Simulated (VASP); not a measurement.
**GaN: elastic constants with PBEsol**

Crystal: GaN.

```
CELL_PARAMETERS angstrom
0.00000 2.22335 2.22335
2.22335 0.00000 2.22335
2.22335 2.22335 0.00000
ATOMIC_POSITIONS crystal
Ga 0.00000 0.00000 0.00000
N 0.25000 0.25000 0.25000
```

```json
{"Program": "VASP 6.6.1", "Task": "elastic constants", "Functional": "PBEsol", "Potentials or basis": "VASP PAW PBE potentials, release 64 (Ga_d, N)", "Cutoff": "600 eV", "k mesh": "10 × 10 × 10", "Occupations": "gaussian, width 0.01 eV", "Spin": "no spin polarisation", "Dipole correction": "no", "Ions in elastic constants": "relaxed", "Further INCAR settings": "ALGO = Normal; EDIFF = 1e-08; IBRION = 6; POTIM = 0.015; NSW = 1; ISIF = 3"}
```

```json
{
 "Elastic constants C11, C12, C44": "296, 176, 158 GPa",
 "Voigt bulk modulus": "216 GPa",
 "Highest phonon frequency at Γ, LO-TO splitting left out": "561 cm⁻¹"
}
```

Phonon frequencies in cm⁻¹ (negative: imaginary):
| q point | frequencies |
| --- | --- |
| (0.000, 0.000, 0.000) | 0 0 0 561 561 561 |

Elastic tensor in Voigt notation (GPa, in the Cartesian axes of the cell as first typed):
```
296 176 176   0   0   0
176 296 176   0   0   0
176 176 296   0   0   0
  0   0   0 158   0   0
  0   0   0   0 158   0
  0   0   0   0   0 158
```

Clamped-ion elastic tensor (GPa):
```
296 176 176   0   0   0
176 296 176   0   0   0
176 176 296   0   0   0
  0   0   0 213   0   0
  0   0   0   0 213   0
  0   0   0   0   0 213
```

Wall time 8.9 min on 1 thread of Intel(R) Xeon(R) Platinum 8488C (Sapphire Rapids), on a shared host, peak memory 0.32 GiB.

On the elastic constants: the cell is under a pressure of 6.6 GPa, the mean of the first three numbers on the first "in kB" line of OUTCAR. By the convention of its IBRION = 6 tables, VASP leaves the pressure out of the nine constants of the upper-left block (C11, C12, …, C33). The slopes of stress against strain, which give the moduli and decide stability, include it. So 6.6 GPa was added to those nine, and the others, such as C44, are unchanged. That makes C11 296 GPa in place of 289, and the Voigt bulk modulus 216 GPa in place of 209.

Caveat: the cell is under stress, which shifts elastic constants; the PAW data sets were made with another functional, which shifts forces and pressure a little.
